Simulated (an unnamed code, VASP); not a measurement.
## Sr3SiTe: VASP beside the unnamed code

```
Sr Si Te
1.0
     0.00000    5.95547    0.00000
     0.00000    0.00000    6.18061
    11.91094    0.00000    0.00000
Sr Si Te
6 2 2
Direct
  0.00000 0.93705 0.25000
  0.00000 0.93705 0.75000
  0.50000 0.93705 0.50000
  0.50000 0.93705 0.00000
  0.00000 0.48804 0.00000
  0.00000 0.48804 0.50000
  0.00000 0.00643 0.50000
  0.00000 0.00643 0.00000
  0.50000 0.63142 0.25000
  0.50000 0.63142 0.75000
```

Alike in both runs: task single point; functional PBE; k mesh 4 × 4 × 2; occupations gaussian, width 0.2 eV; no spin polarisation.

```csv
,VASP,unnamed code
version,VASP 6.6.1,unnamed code
potentials or method,"VASP PAW PBE potentials, release 64 (Sr_sv, Si, Te)","scalar-relativistic, plane waves, PAW"
plane-wave cutoff (eV),500,420
valence electrons in the cell,80,100
```

```csv
,VASP,unnamed code,unnamed code less VASP
gap on the k mesh at the Fermi level (eV),none,none,-
pressure (GPa),0.0,0.0,-0.05
```

A gap of «none» marks a metal or a gap that the smearing closes. With one functional, cell and mesh, what is left measures potentials, basis and numerics. VASP's potentials hold 80 valence electrons a cell and the unnamed code's 100, so a difference there can come from the potentials and not from the codes.

Spin-orbit coupling is off throughout.

Time and hardware:

- unnamed code: 74 s of wall time on 1 thread of an Intel Xeon at 2.5 GHz (Skylake/Cascade Lake), started by `dft run input.yaml --threads 1 --pin off --max-ram 2560MiB --backend cpu --events-out ev --progress --plain --runs-dir out`.

Each run was timed once on a host shared with other jobs, which can slow it. A time includes anything else that the run computed. The unnamed code was a development build.
